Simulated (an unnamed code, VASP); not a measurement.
H4CO in VASP and in the unnamed code

```xyz
36
Lattice="8.0548 0.0000 0.0000 0.0000 8.0548 0.0000 0.0000 0.0000 8.0548" Properties=species:S:1:pos:R:3 pbc="T T T"
C     3.0794    1.8886    4.9024
C     3.9407    5.2212    2.0265
C     7.3301    1.7881    6.7681
C     3.8751    1.1356    0.4194
C     6.9519    1.0406    2.7791
C     0.4468    5.7519    3.9249
O     3.7743    2.0097    3.6676
O     2.8869    4.3567    2.4447
O     6.1526    1.5470    5.9983
O     4.5289    0.0739   -0.2509
O     5.7794    0.2632    3.0208
O     0.2199    5.0638    2.7007
H     2.0475    2.2079    4.7429
H     4.4451    1.3041    3.5807
H     3.0789    0.8593    5.2744
H     3.5108    2.5354    5.6784
H     3.6015    6.2504    2.1401
H     3.2643    3.5038    2.7248
H     4.8389    5.0744    2.6356
H     4.2021    5.0685    0.9761
H     7.7143    0.8128    7.0588
H     5.8000    2.3900    5.6905
H     8.0891    2.3075    6.1779
H     7.1158    2.3663    7.6705
H     3.4652    0.7504    1.3512
H     5.0277    0.4776   -0.9798
H     4.5630    1.9524    0.6758
H     3.0511    1.5564   -0.1742
H     6.6244    1.9723    2.3130
H     6.0391   -0.6390    3.2308
H     7.4689    1.2835    3.7138
H     7.6342    0.5215    2.1022
H    -0.4861    5.7592    4.4978
H     1.1013    4.7615    2.4092
H     1.2188    5.2559    4.5279
H     0.7602    6.7906    3.7585
```

Alike in both runs: functional r2SCAN; dispersion D3(BJ); k mesh 1 × 1 × 1; occupations fermi-dirac, width 0.05 eV; no spin polarisation.

The unnamed code relaxed the structure, and its values are those at the end. VASP's run is a single point on that final structure, the one shown.

```csv
,VASP,unnamed code
version,VASP 6.6.1,unnamed code
potentials or method,"VASP PAW PBE potentials, release 64 (C, O, H)","scalar-relativistic, plane waves, PAW"
plane-wave cutoff (eV),520,500
valence electrons in the cell,84,84
```

```csv
,VASP,unnamed code,unnamed code less VASP
gap on the k mesh at the Fermi level (eV),5.04,5.06,+0.023
rms of the force components (eV/Å),0.058,0.055,-0.0037
```

VASP's potentials were made for PBE, not for r2SCAN. The unnamed code's warnings: dispersion damping borrowed, xc potential rough in thin density.

How long it took:

|  | VASP | unnamed code |
| --- | --- | --- |
| wall time | not given | 7.3 min |
| run on | 1 core | 1 thread |
| processor | Intel Xeon Platinum 8488C (Sapphire Rapids) | Intel Xeon Platinum 8259CL (Skylake/Cascade Lake) |
| launch command | `mpirun -np 1 vasp_gam > vasp.out` | `dft run input.yaml --threads 1 --pin off --max-ram 3072MiB --backend cpu --events-out ev --progress --plain --runs-dir out` |

Each time is that of a single run on a host shared with other jobs, which can slow it. The unnamed code's time covers its whole relaxation, of 10 steps. The unnamed code was a development build. These times show the scale of the cost.
